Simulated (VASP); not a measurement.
A run of VASP 6.6.1 is set up as follows.

File INCAR:

```
SYSTEM = NbSn
PREC = Accurate
ENCUT = 400
EDIFF = 1E-6
ISMEAR = 0
SIGMA = 0.1
LREAL = .FALSE.
LASPH = .TRUE.
NELM = 120
ALGO = Normal
ISIF = 2
LWAVE = .FALSE.
LCHARG = .FALSE.
LDIPOL = .TRUE.
IDIPOL = 3
DIPOL = 0.5 0.5 0.294
GGA = PE
NBANDS = 20
GGA_COMPAT = .FALSE.
NELMDL = -8
```

Contents of KPOINTS:

```
Automatic mesh
0
G
  4 4 1
  0 0 0
```

Contents of POSCAR:

```
NbSn
1.0
    3.8571966678      0.0000000000      0.0000000000
    0.0000000000      3.8571966678      0.0000000000
    0.0000000000      0.0000000000     23.8000000000
Nb Sn
1 1
Direct
    0.0000000000      0.0000000000      0.2941176471
    0.5000000000      0.5000000000      0.2941176471
```

Potentials or basis: VASP PAW PBE potentials, release 64 (Nb_sv, Sn_d).

Run with:

```bash
$ cat potpaw_PBE.64/Nb_sv/POTCAR potpaw_PBE.64/Sn_d/POTCAR > POTCAR
$ mpirun -np 1 vasp_std > vasp.out
```

**Question.** Predict the band gap on the k mesh.

**Answer.** Zero (an odd number of electrons rules out a gap without spin polarisation).

Caveat: spin-orbit coupling is left out, which moves the levels of the heavy elements.

Time and hardware: the PBE single point behind this (2 atoms in its input) took 47 s on one MPI rank of Intel Xeon 8481C. The host was shared with other jobs.
